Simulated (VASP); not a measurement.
# Co (Fm-3m) in VASP: further runs

The runs below take Co through single point, relaxation of cell and atoms, with PBE.

Everything below comes from runs of VASP 6.6.1. Logs are shortened: lines on timing, memory, paths and dates and some standing lists are left out, and cuts for length are marked.

### 1 The cell of the first run

It takes space group Fm-3m (No. 225, cubic). Conventional cell: a = 3.520 Å, b = 3.520 Å, c = 3.520 Å, α = 90.00°, β = 90.00°, γ = 90.00°. Within 3.3 Å of Co (site symmetry m-3m) lie 12 Co at 2.49 Å.

### 2 Single point, PBE, collinear spin, ferromagnetic start

Contents of INCAR:

```
PREC     = Accurate       # precision mode
ENCUT    = 520            # plane-wave cutoff, eV
EDIFF    = 1E-6           # SCF threshold, eV
ISMEAR   = 0              # smearing method
SIGMA    = 0.1            # smearing width, eV
LREAL    = F              # projectors in reciprocal space
LASPH    = T              # aspherical terms in the spheres
NELM     = 150            # most SCF steps
ALGO     = Normal         # electronic algorithm
ISIF     = 2              # what is computed and relaxed
LWAVE    = F              # write WAVECAR
LCHARG   = F              # write CHGCAR
ISPIN    = 2              # spin polarisation
MAGMOM   = 1.95           # initial moments
LORBIT   = 11             # projections on sites
LMAXMIX  = 4              # l up to which the mixer works
GGA      = PE             # functional
NBANDS   = 14             # bands
```

Contents of KPOINTS:

```
regular mesh
0
Gamma
  20 20 20
```

Contents of POSCAR:

```
Co
1.0
    0.0000000000      1.7601849650      1.7601849650
    1.7601849650      0.0000000000      1.7601849650
    1.7601849650      1.7601849650      0.0000000000
Co
1
Direct
    0.0000000000      0.0000000000      0.0000000000
```

Potentials or basis: VASP PAW PBE potentials, release 64 (Co).

Launch:

```console
$ cat potpaw_PBE.64/Co/POTCAR > POTCAR
$ mpirun -np 1 vasp_std > vasp.out
```

OUTCAR:

```text
PREC = Accurate
   ENCUT = 520
   EDIFF = 1E-6
   ISMEAR = 0
   LREAL = F
   LASPH = T
   NELM = 150
   ISIF = 2
   ISPIN = 2
   LORBIT = 11
   GGA = PE

 ion  position               nearest neighbor table
   1  0.000  0.000  0.000-

  LATTYP: Found a face centered cubic cell.
 ALAT       =     3.5203699300

  Lattice vectors:

 A1 = (   0.0000000000,   1.7601849650,   1.7601849650)
 A2 = (   1.7601849650,   0.0000000000,   1.7601849650)
 A3 = (   1.7601849650,   1.7601849650,   0.0000000000)

Analysis of symmetry for initial positions (statically):
=====================================================================
 Subroutine PRICEL returns:
 Original cell was already a primitive cell.

 Routine SETGRP: Setting up the symmetry group for a
 face centered cubic supercell.

 Subroutine GETGRP returns: Found 48 space group operations
 (whereof 48 operations were pure point group operations)
 out of a pool of 48 trial point group operations.

The static configuration has the point symmetry O_h .

Analysis of symmetry for dynamics (positions and initial velocities):
=====================================================================
 Subroutine PRICEL returns:
 Original cell was already a primitive cell.

 Routine SETGRP: Setting up the symmetry group for a
 face centered cubic supercell.

 Subroutine GETGRP returns: Found 48 space group operations
 (whereof 48 operations were pure point group operations)
 out of a pool of 48 trial point group operations.

The dynamic configuration has the point symmetry O_h .

Analysis of structural, dynamic, and magnetic symmetry:
=====================================================================
 Subroutine PRICEL returns:
 Original cell was already a primitive cell.

 Routine SETGRP: Setting up the symmetry group for a
 face centered cubic supercell.

 Subroutine GETGRP returns: Found 48 space group operations
 (whereof 48 operations were pure point group operations)
 out of a pool of 48 trial point group operations.

The overall configuration has the point symmetry O_h .

 Subroutine INISYM returns: Found 48 space group operations
 (whereof 48 operations are pure point group operations),
 and found     1 'primitive' translations

----------------------------------------------------------------------------------------

                                     Primitive cell

  volume of cell :      10.9070

  direct lattice vectors                    reciprocal lattice vectors
     0.000000000  1.760184965  1.760184965    -0.284061056  0.284061056  0.284061056
     1.760184965  0.000000000  1.760184965     0.284061056 -0.284061056  0.284061056
     1.760184965  1.760184965  0.000000000     0.284061056  0.284061056 -0.284061056

  length of vectors
     2.489277450  2.489277450  2.489277450     0.492008182  0.492008182  0.492008182

  position of ions in fractional coordinates (direct lattice)
     0.000000000  0.000000000  0.000000000

  ion indices of the primitive-cell ions
   primitive index   ion index
                 1           1

----------------------------------------------------------------------------------------

 KPOINTS: regular mesh

Automatic generation of k-mesh.
 Grid dimensions read from file:
 generate k-points for:   20   20   20

 Generating k-lattice:

  Cartesian coordinates                     Fractional coordinates (reciprocal lattice)
    -0.014203053  0.014203053  0.014203053     0.050000000  0.000000000  0.000000000
     0.014203053 -0.014203053  0.014203053     0.000000000  0.050000000  0.000000000
     0.014203053  0.014203053 -0.014203053     0.000000000  0.000000000  0.050000000

  Length of vectors
     0.024600409  0.024600409  0.024600409

  Shift w.r.t. Gamma in fractional coordinates (k-lattice)
     0.000000000  0.000000000  0.000000000

 Subroutine IBZKPT returns following result:
 ===========================================

 Found    256 irreducible k-points:

 Following reciprocal coordinates:
            Coordinates               Weight
  0.000000  0.000000  0.000000      1.000000
  0.050000  0.000000  0.000000      8.000000
  0.100000  0.000000  0.000000      8.000000
  0.150000  0.000000  0.000000      8.000000
  0.200000  0.000000  0.000000      8.000000
  0.250000  0.000000  0.000000      8.000000
[... 16 lines left out ...]
 -0.400000  0.050000  0.000000     24.000000
 -0.350000  0.050000  0.000000     24.000000
 [... further k-points ...]
   k-points           NKPTS =    256   k-points in BZ     NKDIM =    256   number of bands    NBANDS=     14
   number of dos      NEDOS =    301   number of ions     NIONS =      1
   total plane-waves  NPLWV =   8000
   dimension x,y,z NGX =    20 NGY =   20 NGZ =   20
   dimension x,y,z NGXF=    40 NGYF=   40 NGZF=   40
   ions per type =               1
   NGX,Y,Z   is equivalent  to a cutoff of  13.36, 13.36, 13.36 a.u.
   NGXF,Y,Z  is equivalent  to a cutoff of  26.71, 26.71, 26.71 a.u.
 SYSTEM =  unknown system
   PREC   = accura    normal or accurate (medium, high low for compatibility)
   ISTART =      0    job   : 0-new  1-cont  2-samecut
   ICHARG =      2    charge: 1-file 2-atom 10-const
   ISPIN  =      2    spin polarized calculation?
   LNONCOLLINEAR =      F non collinear calculations
   LSORBIT =      F    spin-orbit coupling
   LASPH  =      T    aspherical Exc in radial PAW
   ENCUT  =  520.0 eV  38.22 Ry    6.18 a.u.   4.63  4.63  4.63*2*pi/ulx,y,z
   NELM   =    150;   NELMIN=  2; NELMDL= -5     # of ELM steps
   EDIFF  = 0.1E-05   stopping-criterion for ELM
   LREAL  =      F    real-space projection
   EDIFFG = 0.1E-04   stopping-criterion for IOM
   NSW    =      0    number of steps for IOM
   IBRION =     -1    ionic relax: 0-MD 1-quasi-New 2-CG
   NFREE  =      0    steps in history (QN), initial steepest desc. (CG)
   ISIF   =      2    stress and relaxation
   ISYM   =      2    0-nonsym 1-usesym 2-fastsym
   POTIM  = 0.5000    time-step for ionic-motion
   TEBEG  =    0.0;   TEEND  =   0.0 temperature during run
   PSTRESS=    0.0 pullay stress
   NELECT =       9.0000    total number of electrons
   NUPDOWN=      -1.0000    fix difference up-down
   EMIN   =  10.00;   EMAX   =-10.00  energy-range for DOS
   EFERMI =   0.00;   METHOD = LEGACY
   ISMEAR =     0;   SIGMA  =   0.10  broadening in eV -4-tet -1-fermi 0-gaus
   EFERMI_NEDOS =   21; number of points for ismear=-14 and -15
   IALGO  =     38    algorithm
   IMIX   =      4    mixing-type and parameters
     AMIX     =   0.40;   BMIX     =  1.00
     AMIX_MAG =   1.60;   BMIX_MAG =  1.00
  volume/ion in A,a.u.               =      10.91        73.60
  Fermi-wavevector in a.u.,A,eV,Ry     =   1.535515  2.901702 32.079897  2.357806
  Thomas-Fermi vector in A             =   2.642293
   LORBIT       =     11    0 simple, 1 ext, 2 COOP (PROOUT), +10 PAW based schemes
   GGA     = PE    functional components
   LHFCALC =     F    Hartree Fock is set to
   AEXX    =    0.0000 exact exchange contribution
   IVDW    =     0    specifies the selected vdW correction
   LEPSILON=     F    determine dielectric tensor
   LRPA    =     F    only Hartree local field effects (RPA)
 spin polarized calculation
 Gauss-broadening in eV      SIGMA  =   0.10
  energy-cutoff  :      520.00
  volume of cell :       10.91
 maximum number of plane-waves:       305
   NGX =  9   NGY =  9   NGZ =  9

 number of electron       8.9999997 magnetization       1.6356580

 Free energy of the ion-electron system (eV)
  ---------------------------------------------------
  ext. energy  EPLUGINS =         0.00000000
  ---------------------------------------------------
  free energy    TOTEN  =        -7.02239270 eV

  energy without entropy =       -7.01641736  energy(sigma->0) =       -7.01940503

 E-fermi :  10.2829     XC(G=0): -13.3736

 val. band max:       10.2789021842   @ k =   0.3000   0.2000   0.0500
 cond. band min:      10.2872240955   @ k =   0.3500   0.2000   0.1000
 fundamental gap:      0.0083219113
 Fermi energy:        10.2829174983

 spin component 1

 k-point     1 :       0.0000    0.0000    0.0000
  band No.  band energies     occupation
      1       1.2946      1.00000
      2       7.5706      1.00000
      3       7.5706      1.00000
      4       7.5706      1.00000
      5       8.5963      1.00000
      6       8.5963      1.00000
      7      33.2751      0.00000
      8      37.5789      0.00000
      9      37.5789      0.00000
     10      37.5789      0.00000
     11      40.7614      0.00000
     12      40.7614      0.00000
     13      40.7614      0.00000
     14      43.3125      0.00000

 k-point     2 :       0.0500    0.0000    0.0000
  band No.  band energies     occupation
      1       1.3939      1.00000
      2       7.5427      1.00000
      3       7.5948      1.00000
      4       7.5948      1.00000
      5       8.5858      1.00000
      6       8.5858      1.00000
      7      33.0680      0.00000
      8      36.2733      0.00000
      9      37.3922      0.00000
     10      37.3922      0.00000
     11      41.0445      0.00000
     12      41.0445      0.00000
     13      41.4684      0.00000
     14      44.1424      0.00000
[... 343 lines left out ...]
      1       5.0772      1.00000
      2       7.4490      1.00000
      3       7.5125      1.00000
      4       8.6147      1.00000
      5       9.3107      1.00000
      6       9.9202      1.00000
      7      17.9160      0.00000
      8      31.4793      0.00000
      9      33.9988      0.00000
     10      35.5036      0.00000
     11      38.0149      0.00000
     12      39.3556      0.00000
     13      44.2006      0.00000
     14      47.2374      0.00000

 k-point    24 :      -0.3500    0.0500    0.0000
  band No.  band energies     occupation
      1       4.8861      1.00000
      2       7.5260      1.00000
      3       7.5781      1.00000
      4       7.9870      1.00000
      5       9.1205      1.00000
      6       9.5285      1.00000
      7      19.7369      0.00000
      8      31.6362      0.00000
      9      34.2015      0.00000
     10      36.3649      0.00000
     11      37.9973      0.00000
     12      39.7987      0.00000
     13      44.0198      0.00000
     14      46.8784      0.00000

 [... further k-points ...]

 spin component 2

 k-point     1 :       0.0000    0.0000    0.0000
  band No.  band energies     occupation
      1       1.3099      1.00000
      2       9.1403      1.00000
      3       9.1403      1.00000
      4       9.1403      1.00000
      5      10.5887      0.00001
      6      10.5887      0.00001
      7      32.9547      0.00000
      8      37.7359      0.00000
      9      37.7359      0.00000
     10      37.7359      0.00000
     11      41.0612      0.00000
     12      41.0612      0.00000
     13      41.0612      0.00000
     14      42.9626      0.00000

 k-point     2 :       0.0500    0.0000    0.0000
  band No.  band energies     occupation
      1       1.4095      1.00000
      2       9.1043      1.00000
      3       9.1669      1.00000
      4       9.1669      1.00000
      5      10.5757      0.00002
      6      10.5757      0.00002
      7      32.8032      0.00000
      8      36.4159      0.00000
      9      37.5775      0.00000
     10      37.5775      0.00000
     11      41.3099      0.00000
     12      41.3099      0.00000
     13      41.5864      0.00000
     14      43.9589      0.00000
[... 343 lines left out ...]
      1       5.8404      1.00000
      2       9.0931      1.00000
      3       9.2206      1.00000
      4       9.2513      1.00000
      5      11.1963      0.00000
      6      11.5439      0.00000
      7      18.7104      0.00000
      8      31.3304      0.00000
      9      34.2314      0.00000
     10      35.8354      0.00000
     11      38.3091      0.00000
     12      39.5931      0.00000
     13      44.7989      0.00000
     14      50.4739      0.00000

 k-point    24 :      -0.3500    0.0500    0.0000
  band No.  band energies     occupation
      1       5.4084      1.00000
      2       8.7674      1.00000
      3       9.2161      1.00000
      4       9.2882      1.00000
      5      10.9903      0.00000
      6      11.3369      0.00000
      7      20.3873      0.00000
      8      31.5453      0.00000
      9      34.3917      0.00000
     10      36.7206      0.00000
     11      38.2703      0.00000
     12      40.0131      0.00000
     13      44.4118      0.00000
     14      50.1609      0.00000

 [... further k-points ...]

------------------------ aborting loop because EDIFF is reached ----------------------------------------

  FORCE on cell =-STRESS in cart. coord.  units (eV):
  Direction    XX          YY          ZZ          XY          YZ          ZX
  --------------------------------------------------------------------------------------
  -------------------------------------------------------------------------------------
  Total       -0.0470370     -0.0470370     -0.0470370      0.0000000      0.0000000      0.0000000
  in kB       -6.9094733     -6.9094733     -6.9094733      0.0000000      0.0000000      0.0000000
  external PRESSURE =      -6.9094733 kB  Pullay stress =       0.0000000 kB

 VOLUME and BASIS-vectors are now :
 -----------------------------------------------------------------------------
  energy-cutoff  :      520.00
  volume of cell :       10.91
      direct lattice vectors                 reciprocal lattice vectors
     0.000000000  1.760184965  1.760184965    -0.284061056  0.284061056  0.284061056
     1.760184965  0.000000000  1.760184965     0.284061056 -0.284061056  0.284061056
     1.760184965  1.760184965  0.000000000     0.284061056  0.284061056 -0.284061056

 POSITION                                       TOTAL-FORCE (eV/Angst)
 -----------------------------------------------------------------------------------
      0.00000      0.00000      0.00000         0.000000      0.000000      0.000000
 -----------------------------------------------------------------------------------
    total drift:                                0.000000     -0.000000      0.000000

  FREE ENERGIE OF THE ION-ELECTRON SYSTEM (eV)
  ---------------------------------------------------
  free  energy   TOTEN  =        -7.0223926985 eV

  energy  without entropy=       -7.0164173568  energy(sigma->0) =       -7.01940503

 total charge

# of ion       s       p       d       tot
------------------------------------------
    1        0.488   0.519   7.255   8.261

 magnetization (x)

# of ion       s       p       d       tot
------------------------------------------
    1       -0.013  -0.049   1.715   1.654
```

Wall time 37 s (1 thread of Intel Xeon 6975P-C (Granite Rapids), shared host); peak memory 0.18 GiB.

What came out:

```
Free energy                                           : -7.0224 eV
Pressure                                              : -0.7 GPa
Net moment                                            : 1.64 μB per cell
Site moments                                          : Co +1.65 μB
Valence electrons inside the program's atomic spheres : Co 8.26
```

(Continued in part 2 of 2.)
